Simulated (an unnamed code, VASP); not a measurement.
**One calculation of AlGaN2, two programs**

```xyz
4
Lattice="2.9704 0.0000 0.0000 0.0000 2.9704 0.0000 0.0000 0.0000 5.0144" Properties=species:S:1:pos:R:3 pbc="T T T"
Al    1.4852    1.4852    2.5072
Ga    0.0000    0.0000    0.0000
N     1.4852    0.0000    3.7201
N     0.0000    1.4852    1.2943
```

Alike in both runs: functional LDA; k mesh 8 × 8 × 6; occupations gaussian, width 0.05 eV; no spin polarisation.

The unnamed code relaxed the structure, and its values are those at the end. VASP's run is a single point on that final structure, the one shown.

|  | VASP | unnamed code |
| --- | --- | --- |
| version | VASP 6.6.1 | unnamed code |
| potentials or method | VASP PAW LDA potentials, release 64 (Al, Ga_d, N), cutoff 520 eV | scalar-relativistic, plane waves, PAW |
| valence electrons in the cell | 26 | 26 |

```csv
,VASP,unnamed code,unnamed code less VASP
gap on the k mesh at the Fermi level (eV),2.16,2.15,-0.008
least direct gap on the mesh (eV),2.19,2.18,-0.008
pressure (GPa),-8.3,-9.1,-0.73
rms of the force components (eV/Å),0.014,0.000,-0.0138
```

LDA's correlation is that of Perdew and Zunger in VASP and of Perdew and Wang (1992) in the unnamed code. The unnamed code's warnings: stress scf threshold loose.

Run times:

|  | unnamed code | VASP |
| --- | --- | --- |
| wall time | 15 s | not given |
| run on | 1 thread | 1 core |
| processor | AMD EPYC 7R43 (Zen 3) | Intel Xeon 6975P-C |
| launch command | `dft run input.yaml --threads 1 --pin off --max-ram 2048MiB --backend cpu --events-out ev --progress --plain --runs-dir out` | `mpirun -np 1 vasp_std > vasp.out` |

Each run was timed once on a shared host, so it is rough. The unnamed code's time covers its whole relaxation, of 4 steps. The unnamed code was a development build. These times show the scale of the cost.
